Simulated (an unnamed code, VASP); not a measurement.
Zr: VASP beside the unnamed code

```
Zr
1.0
    -1.84620    1.81000    1.81000
     1.81000   -1.84620    1.81000
     1.81000    1.81000   -1.84620
Zr
1
Direct
  0.00000 0.00000 0.00000
```

Change from the starting cell: equal xy, yz and zx shear strains of -2 %, crystal datasets.

Alike in both runs: task electric field gradients; functional PBE; k mesh 14 × 14 × 14; occupations fermi-dirac, width 0.08 eV; no spin polarisation.

|  | VASP | unnamed code |
| --- | --- | --- |
| version | VASP 6.6.1 | unnamed code |
| potentials or method | VASP PAW PBE potentials, release 64 (Zr_sv), cutoff 520 eV | all-electron PAW with datasets made for the crystal, scalar-relativistic |

```tsv
	VASP	unnamed code	unnamed code less VASP
pressure (GPa)	-3.0	-3.0	0.00
traceless stress, the component that is largest in VASP (GPa)	0.52	0.51	-0.003
size of Vzz on the site where it differs most (V/Å²)	24.9	23.3	-1.62
```

The unnamed code ran all-electron here, and VASP with PAW potentials.

How long it took:

|  | VASP | unnamed code |
| --- | --- | --- |
| wall time | not given | 10 s |
| run on | 1 core | 1 thread |
| processor | Intel Xeon Platinum 8175M (Skylake/Cascade Lake) | AMD EPYC 7B13 (Zen 3) |
| launch command | `mpirun -np 1 vasp_std > vasp.out` | `dft run input.yaml --threads 1 --pin off --max-ram 3072MiB --backend cpu --events-out ev --progress --plain --runs-dir out` |

Each time is that of a single run on a shared host, so it is rough. A run may also have computed things that aren't shown. The unnamed code was a development build.
